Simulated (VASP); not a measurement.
**In2Ga3As3: single point with PBE**

In2Ga3As3:

```
In Ga As
1.0
    -2.76288    2.76288    5.92986
     2.76288   -2.76288    5.92986
     2.76288    2.76288   -5.92986
In Ga As
2 3 3
Direct
  0.76729 0.76729 0.00000
  0.23271 0.23271 0.00000
  0.50000 0.00000 0.50000
  0.00000 0.50000 0.50000
  0.50000 0.50000 0.00000
  0.00000 0.00000 0.00000
  0.75000 0.25000 0.50000
  0.25000 0.75000 0.50000
```

The cell was generated, and may not be a known phase.

```json
{"Program": "VASP 6.6.1", "Task": "single point", "Functional": "PBE", "Potentials or basis": "VASP PAW PBE potentials, release 64 (In_d, Ga_d, As)", "Cutoff": "500 eV", "k mesh": "4 × 4 × 4", "Occupations": "gaussian, width 0.2 eV", "Spin": "no spin polarisation", "Dipole correction": "no", "Further INCAR settings": "ALGO = Normal; EDIFF = 1e-06; NBANDS = 50"}
```

- Pressure: 0.0 GPa
- Largest force: 0.083 eV/Å
- Band gap on the k mesh: zero (bands 40 and 41 overlap by 2.10 eV)

Forces on the atoms (eV/Å):
```
In   0.000  0.000 -0.083
In   0.000  0.000  0.083
Ga   0.000  0.000  0.000
Ga   0.000  0.000  0.000
Ga   0.000  0.000  0.000
As   0.000  0.000  0.000
As   0.000  0.000  0.000
As   0.000  0.000  0.000
```

Stress tensor (GPa, compression positive):
```
0.00 0.00 0.00
0.00 0.00 0.00
0.00 0.00 0.15
```

Levels at points of the mesh, in eV from the Fermi level:
| k point | band 36 | band 37 | band 38 | band 39 | band 40 | band 41 | band 42 | band 43 | band 44 | band 45 |
| --- | --- | --- | --- | --- | --- | --- | --- | --- | --- | --- |
| (0.00, 0.00, 0.00) | -3.60 | -2.43 | -1.82 | -1.82 | 0.24 | 0.37 | 0.38 | 0.38 | 1.08 | 3.16 |
| (0.50, 0.00, 0.00) | -2.47 | -2.20 | -2.01 | -1.14 | -0.49 | 0.82 | 1.19 | 1.91 | 2.21 | 2.65 |
| (0.50, 0.50, 0.00) | -0.21 | 0.07 | 0.22 | 0.98 | 1.10 | 1.23 | 1.86 | 2.47 | 2.54 | 2.69 |
| (0.50, 0.50, 0.50) | -2.59 | -2.07 | -1.61 | -1.56 | -1.56 | -1.00 | -0.33 | -0.14 | -0.14 | 0.57 |

Run time: 3.5 min on 1 thread of Intel Xeon 8481C, on a shared host, peak memory 0.43 GiB.

Caveat: spin-orbit coupling is left out, which moves the levels of the heavy elements.
